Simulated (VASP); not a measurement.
# AlGaN2 in VASP: single point with PBE+D3(BJ)

Aim: the single point of AlGaN2 with PBE+D3(BJ).

All numbers are computed with VASP 6.6.1; they aren't measurements. Logs are shortened: lines on timing, memory, paths and dates and some standing lists are left out, and cuts for length are marked.

## Step 1: The cell of the first run

The cell holds a sheet with vacuum, 8 atoms: a = 3.561 Å, b = 3.561 Å, c = 27.000 Å, α = 90.00°, β = 90.00°, γ = 90.00°.

## Step 2: Single point, PBE+D3(BJ), collinear spin, ferromagnetic start

INCAR reads:

```
PREC     = Accurate       # precision mode
ENCUT    = 520            # plane-wave cutoff, eV
EDIFF    = 1E-6           # SCF threshold, eV
ISMEAR   = 0              # smearing method
SIGMA    = 0.1            # smearing width, eV
LREAL    = False          # projectors in reciprocal space
LASPH    = True           # aspherical terms in the spheres
NELM     = 200            # most SCF steps
ALGO     = Normal         # electronic algorithm
ISIF     = 2              # what is computed and relaxed
LWAVE    = False          # write WAVECAR
LCHARG   = False          # write CHGCAR
ISPIN    = 2              # spin polarisation
MAGMOM   = 0 0 0 0 1 1 1 1 # initial moments
LORBIT   = 11             # projections on sites
LDIPOL   = True         
IDIPOL   = 3            
DIPOL    = 0.5 0.5 0.500
GGA      = PE             # functional
IVDW     = 12             # dispersion correction
NBANDS   = 40             # bands
GGA_COMPAT= False        
NELMDL   = -8
```

KPOINTS reads:

```
regular mesh
0
Gamma
  6 6 1
```

POSCAR reads:

```
AlGaN2
1.0
    3.5608141300      0.0000000000      0.0000000000
    0.0000000000      3.5608141300      0.0000000000
    0.0000000000      0.0000000000     27.0000000000
Al Ga N
2 2 4
Direct
    0.0000000000      0.5000000000      0.3347607500
    0.5000000000      0.0000000000      0.3797886900
    0.5000000000      0.5000000000      0.6196222400
    0.0000000000      0.0000000000      0.6648847100
    0.0000000000      0.5000000000      0.2666879100
    0.5000000000      0.0000000000      0.4478615300
    0.5000000000      0.5000000000      0.5511948600
    0.0000000000      0.0000000000      0.7333120900
```

Potentials or basis: VASP PAW PBE potentials, release 64 (Al, Ga_d, N).

Launch:

```sh
cat potpaw_PBE.64/Al/POTCAR potpaw_PBE.64/Ga_d/POTCAR potpaw_PBE.64/N/POTCAR > POTCAR
mpirun -np 1 vasp_std > vasp.out
```

OUTCAR:

```text
PREC = Accurate
   ENCUT = 520
   EDIFF = 1E-6
   ISMEAR = 0
   LREAL = False
   LASPH = True
   NELM = 200
   ISIF = 2
   ISPIN = 2
   LORBIT = 11
   GGA = PE
   IVDW = 12
   NELMDL = -8
 IVDW          = 12

 ion  position               nearest neighbor table
   1  0.000  0.500  0.335-   5 1.84   2 2.80   2 2.80   2 2.80   2 2.80
   2  0.500  0.000  0.380-   6 1.84   1 2.80   1 2.80   1 2.80   1 2.80
   3  0.500  0.500  0.620-   7 1.85   4 2.80   4 2.80   4 2.80   4 2.80
   4  0.000  0.000  0.665-   8 1.85   3 2.80   3 2.80   3 2.80   3 2.80
   5  0.000  0.500  0.267-   1 1.84
   6  0.500  0.000  0.448-   2 1.84
   7  0.500  0.500  0.551-   3 1.85
   8  0.000  0.000  0.733-   4 1.85

  LATTYP: Found a simple tetragonal cell.
 ALAT       =     3.5608141300
 C/A-ratio  =     7.5825356265

  Lattice vectors:

 A1 = (   3.5608141300,   0.0000000000,   0.0000000000)
 A2 = (   0.0000000000,   3.5608141300,   0.0000000000)
 A3 = (   0.0000000000,   0.0000000000,  27.0000000000)

Analysis of symmetry for initial positions (statically):
=====================================================================
 Subroutine PRICEL returns:
 Original cell was already a primitive cell.

 Routine SETGRP: Setting up the symmetry group for a
 simple tetragonal supercell.

 Subroutine GETGRP returns: Found  4 space group operations
 (whereof  4 operations were pure point group operations)
 out of a pool of 16 trial point group operations.

The static configuration has the point symmetry C_2v.

Analysis of symmetry for dynamics (positions and initial velocities):
=====================================================================
 Subroutine PRICEL returns:
 Original cell was already a primitive cell.

 Routine SETGRP: Setting up the symmetry group for a
 simple tetragonal supercell.

 Subroutine GETGRP returns: Found  4 space group operations
 (whereof  4 operations were pure point group operations)
 out of a pool of 16 trial point group operations.

The dynamic configuration has the point symmetry C_2v.

Analysis of structural, dynamic, and magnetic symmetry:
=====================================================================
 Subroutine PRICEL returns:
 Original cell was already a primitive cell.

 Routine SETGRP: Setting up the symmetry group for a
 simple tetragonal supercell.

 Subroutine GETGRP returns: Found  4 space group operations
 (whereof  4 operations were pure point group operations)
 out of a pool of 16 trial point group operations.

The overall configuration has the point symmetry C_2v.

 Subroutine INISYM returns: Found  4 space group operations
 (whereof  4 operations are pure point group operations),
 and found     1 'primitive' translations

----------------------------------------------------------------------------------------

                                     Primitive cell

  volume of cell :     342.3437

  direct lattice vectors                    reciprocal lattice vectors
     3.560814130  0.000000000  0.000000000     0.280834653  0.000000000  0.000000000
     0.000000000  3.560814130  0.000000000     0.000000000  0.280834653  0.000000000
     0.000000000  0.000000000 27.000000000     0.000000000  0.000000000  0.037037037

  length of vectors
     3.560814130  3.560814130 27.000000000     0.280834653  0.280834653  0.037037037

  position of ions in fractional coordinates (direct lattice)
     0.000000000  0.500000000  0.334760750
     0.500000000  0.000000000  0.379788690
     0.500000000  0.500000000  0.619622240
     0.000000000  0.000000000  0.664884710
     0.000000000  0.500000000  0.266687910
     0.500000000  0.000000000  0.447861530
     0.500000000  0.500000000  0.551194860
     0.000000000  0.000000000  0.733312090

  ion indices of the primitive-cell ions
   primitive index   ion index
                 1           1
                 2           2
                 3           3
                 4           4
                 5           5
[... 48 lines left out ...]
   k-points           NKPTS =     16   k-points in BZ     NKDIM =     16   number of bands    NBANDS=     40
   number of dos      NEDOS =    301   number of ions     NIONS =      8
   total plane-waves  NPLWV = 164640
   dimension x,y,z NGX =    28 NGY =   28 NGZ =  210
   dimension x,y,z NGXF=    56 NGYF=   56 NGZF=  420
   ions per type =               2   2   4
   NGX,Y,Z   is equivalent  to a cutoff of  13.07, 13.07, 12.93 a.u.
   NGXF,Y,Z  is equivalent  to a cutoff of  26.15, 26.15, 25.86 a.u.
 SYSTEM =  unknown system
   PREC   = accura    normal or accurate (medium, high low for compatibility)
   ISTART =      0    job   : 0-new  1-cont  2-samecut
   ICHARG =      2    charge: 1-file 2-atom 10-const
   ISPIN  =      2    spin polarized calculation?
   LNONCOLLINEAR =      F non collinear calculations
   LSORBIT =      F    spin-orbit coupling
   LASPH  =      T    aspherical Exc in radial PAW
   ENCUT  =  520.0 eV  38.22 Ry    6.18 a.u.   6.62  6.62 50.20*2*pi/ulx,y,z
   NELM   =    200;   NELMIN=  2; NELMDL= -8     # of ELM steps
   EDIFF  = 0.1E-05   stopping-criterion for ELM
   LREAL  =      F    real-space projection
[... 7 lines left out ...]
   TEBEG  =    0.0;   TEEND  =   0.0 temperature during run
   PSTRESS=    0.0 pullay stress
   NELECT =      52.0000    total number of electrons
   NUPDOWN=      -1.0000    fix difference up-down
   EMIN   =  10.00;   EMAX   =-10.00  energy-range for DOS
   EFERMI =   0.00;   METHOD = LEGACY
   ISMEAR =     0;   SIGMA  =   0.10  broadening in eV -4-tet -1-fermi 0-gaus
   EFERMI_NEDOS =   21; number of points for ismear=-14 and -15
   IALGO  =     38    algorithm
   IMIX   =      4    mixing-type and parameters
     AMIX     =   0.40;   BMIX     =  1.00
     AMIX_MAG =   1.60;   BMIX_MAG =  1.00
  volume/ion in A,a.u.               =      42.79       288.78
  Fermi-wavevector in a.u.,A,eV,Ry     =   0.873484  1.650646 10.380905  0.762975
  Thomas-Fermi vector in A             =   1.992881
   LORBIT       =     11    0 simple, 1 ext, 2 COOP (PROOUT), +10 PAW based schemes
   GGA     = PE    functional components
   LHFCALC =     F    Hartree Fock is set to
   AEXX    =    0.0000 exact exchange contribution
   IVDW    =    12    specifies the selected vdW correction
   LEPSILON=     F    determine dielectric tensor
   LRPA    =     F    only Hartree local field effects (RPA)
 spin polarized calculation
 Gauss-broadening in eV      SIGMA  =   0.10
  energy-cutoff  :      520.00
  volume of cell :      342.34
 maximum number of plane-waves:      9285
 NGX is ok and might be reduce to    28
   NGX = 13   NGY = 13   NGZ =101

 dipolmoment           0.000000      0.000000      0.597741 electrons x Angstroem

 number of electron      52.0000026 magnetization       7.4255137

 dipolmoment           0.000000      0.000000     -0.022554 electrons x Angstroem

 Free energy of the ion-electron system (eV)
  ---------------------------------------------------
  ext. energy  EPLUGINS =         0.00000000
  ---------------------------------------------------
  free energy    TOTEN  =       -30.17976632 eV

  energy without entropy =      -30.16572736  energy(sigma->0) =      -30.17274684

 E-fermi :  -3.3801     XC(G=0):  -4.5740

 val. band max:       -3.4259656816   @ k =   0.3333   0.3333   0.0000
 cond. band min:      -3.3672494692   @ k =   0.1667   0.1667   0.0000
 fundamental gap:      0.0587162124
 Fermi energy:        -3.3800985160

 spin component 1

 k-point     1 :       0.0000    0.0000    0.0000
  band No.  band energies     occupation
      1     -18.7760      1.00000
      2     -18.7669      1.00000
      3     -18.0160      1.00000
      4     -18.0058      1.00000
      5     -17.8414      1.00000
      6     -17.8409      1.00000
[... 645 lines left out ...]
     37       3.0514      0.00000
     38       3.0623      0.00000
 Fermi energy:        -3.3800985160

 spin component 2

 k-point     1 :       0.0000    0.0000    0.0000
  band No.  band energies     occupation
      1     -18.2196      1.00000
      2     -18.1682      1.00000
      3     -18.0187      1.00000
      4     -18.0031      1.00000
      5     -17.8082      1.00000
      6     -17.8080      1.00000
[... 645 lines left out ...]
     37       3.5010      0.00000
     38       3.5144      0.00000
 [bands above 38 left out]

------------------------ aborting loop because EDIFF is reached ----------------------------------------

 vacuum level on the upper side and lower side of the slab       (xc-potential included)        -0.160         0.157

 Edisp (eV)   -0.93017

 E8    (eV) :    -0.3783

  FORCE on cell =-STRESS in cart. coord.  units (eV):
  Direction    XX          YY          ZZ          XY          YZ          ZX
  --------------------------------------------------------------------------------------
  -------------------------------------------------------------------------------------
  Total      -3.20914    -3.16244     3.45852     0.00000     0.00000     0.00000
  in kB     -15.01884   -14.80031    16.18597     0.00000     0.00000     0.00000
  external pressure =       -4.54 kB  Pullay stress =        0.00 kB

 VOLUME and BASIS-vectors are now :
 -----------------------------------------------------------------------------
  energy-cutoff  :      520.00
  volume of cell :      342.34
      direct lattice vectors                 reciprocal lattice vectors
     3.560814130  0.000000000  0.000000000     0.280834653  0.000000000  0.000000000
     0.000000000  3.560814130  0.000000000     0.000000000  0.280834653  0.000000000
     0.000000000  0.000000000 27.000000000     0.000000000  0.000000000  0.037037037

 POSITION                                       TOTAL-FORCE (eV/Angst)
 -----------------------------------------------------------------------------------
      0.00000      1.78041      9.03854         0.000000      0.000000      0.244902
      1.78041      0.00000     10.25429         0.000000      0.000000     -0.197951
      1.78041      1.78041     16.72980         0.000000      0.000000      0.678305
      0.00000      0.00000     17.95189         0.000000      0.000000     -0.676246
      0.00000      1.78041      7.20057         0.000000      0.000000     -0.410336
      1.78041      0.00000     12.09226         0.000000      0.000000      0.428641
      1.78041      1.78041     14.88226         0.000000      0.000000     -0.660457
      0.00000      0.00000     19.79943         0.000000      0.000000      0.593142
 -----------------------------------------------------------------------------------
    total drift:                                0.000000      0.000000      0.000915

  FREE ENERGIE OF THE ION-ELECTRON SYSTEM (eV)
  ---------------------------------------------------
  free  energy   TOTEN  =       -31.1099404477 eV

  energy  without entropy=      -31.0959014890  energy(sigma->0) =      -31.10292097

 vacuum level on the upper side and lower side of the slab         4.072         4.399

 total charge

# of ion       s       p       d       tot
------------------------------------------
    1        0.453   0.355   0.000   0.808
    2        0.452   0.355   0.000   0.807
    3        0.969   0.701   9.993  11.663
    4        0.968   0.702   9.993  11.664
    5        1.343   2.078   0.000   3.421
    6        1.342   2.081   0.000   3.423
    7        1.349   2.052   0.000   3.401
    8        1.347   2.056   0.000   3.403
--------------------------------------------------
tot          8.223  10.382  19.986  38.591

 magnetization (x)

# of ion       s       p       d       tot
------------------------------------------
    1       -0.008   0.010   0.000   0.002
    2       -0.006   0.009   0.000   0.003
    3       -0.010   0.007   0.032   0.029
    4       -0.010   0.005   0.032   0.027
    5        0.028   1.166   0.000   1.194
    6        0.029   1.161   0.000   1.190
    7        0.029   1.186   0.000   1.214
    8        0.028   1.178   0.000   1.206
--------------------------------------------------
tot          0.080   4.723   0.064   4.866
```

Wall time 26 min (1 thread of Intel Xeon 8259CL, shared host); peak memory 0.73 GiB.

What came out:

| Item | Value |
| --- | --- |
| Free energy | -31.1099 eV |
| Largest force | 0.678 eV/Å |
| Net moment | 7.43 μB per cell |
| Site moments | Al +0.00; Ga +0.03; N +1.19, +1.21 (each value once) μB |
| Valence electrons inside the program's atomic spheres | Al 0.81; Ga 11.66; N 3.42, 3.40 (each value once) |
| Dispersion energy per atom | -0.116 eV |

Forces on the atoms (eV/Å):
```
Al   0.000  0.000  0.245
Al   0.000  0.000 -0.198
Ga   0.000  0.000  0.678
Ga   0.000  0.000 -0.676
N    0.000  0.000 -0.410
N    0.000  0.000  0.429
N    0.000  0.000 -0.660
N    0.000  0.000  0.593
```
